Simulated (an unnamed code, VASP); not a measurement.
C: VASP beside the unnamed code

The input INCAR:

```
ALGO = Normal ; EDIFF = 1E-6
ENCUT = 600 ; GGA = CA
GGA_COMPAT = F ; ISIF = 2
ISMEAR = 0 ; LASPH = T
LCHARG = F ; LREAL = F
LWAVE = F ; NBANDS = 11
NELM = 120 ; PREC = Accurate
SIGMA = 0.02
```

File KPOINTS:

```
k-points
0
Gamma
  12 12 12
```

POSCAR

```
C
1.0
    0.0000000000      1.7657234629      1.7657234629
    1.7657234629      0.0000000000      1.7657234629
    1.7657234629      1.7657234629      0.0000000000
C
2
Direct
    0.0000000000      0.0000000000      0.0000000000
    0.2500000000      0.2500000000      0.2500000000
```

Input for the unnamed code:

```yaml
crystal:
  lattice:
    - [0.0, 1.7657234629, 1.7657234629]
    - [1.7657234629, 0.0, 1.7657234629]
    - [1.7657234629, 1.7657234629, 0.0]
  atoms:
    - { symbol: C, position: [0.0, 0.0, 0.0] }
    - { symbol: C, position: [0.25, 0.25, 0.25] }
basis:
  ecutwfc: 420
kpoints:
  mp_grid: { grid: [12, 12, 12] }
  band_path:
    path:
      - [[0.0, 0.0, 0.0], [0.5, 0.0, 0.5], [0.625, 0.25, 0.625]]
      - [[0.375, 0.375, 0.75], [0.0, 0.0, 0.0], [0.5, 0.5, 0.5], [0.5, 0.25, 0.75], [0.5, 0.0, 0.5]]
    npoints: 10
hamiltonian:
  xc: lda
  pseudopotentials: { kind: paw, paw: { folder: soft_1 } }
scf:
  occupations: { method: gaussian, width: 0.02 }
  n_extra_bands: 7
output:
  forces: true
  stress: true
  eigenvalues: true
```

Alike in both runs: task single point; functional LDA; k mesh 12 × 12 × 12; occupations gaussian, width 0.02 eV; no spin polarisation.

|  | VASP | unnamed code |
| --- | --- | --- |
| version | VASP 6.6.1 | unnamed code |
| potentials or method | VASP PAW LDA potentials, release 64 (C), cutoff 600 eV | scalar-relativistic, plane waves, PAW |
| valence electrons in the cell | 8 | 8 |

```tsv
	VASP	unnamed code	unnamed code less VASP
gap on the k mesh at the Fermi level (eV)	4.20	4.20	+0.004
least direct gap on the mesh (eV)	5.63	5.62	-0.004
pressure (GPa)	0.9	0.0	-0.95
```

LDA's correlation is that of Perdew and Zunger in VASP and of Perdew and Wang (1992) in the unnamed code.

Run times:

|  | VASP | unnamed code |
| --- | --- | --- |
| wall time | not given | 0.33 s |
| run on | 1 core | 4 threads |
| processor | AMD EPYC 7R13 | Arm Neoverse V2 |
| launch command | `mpirun -np 1 vasp_std > vasp.out` | `dft run input.yaml --threads 4 --pin off --max-ram 10240MiB --backend cpu --events-out ev --progress --plain --runs-dir out` |

Each time is that of a single run on a shared host, so it is rough. A time includes anything else that the run computed. The unnamed code was a development build.
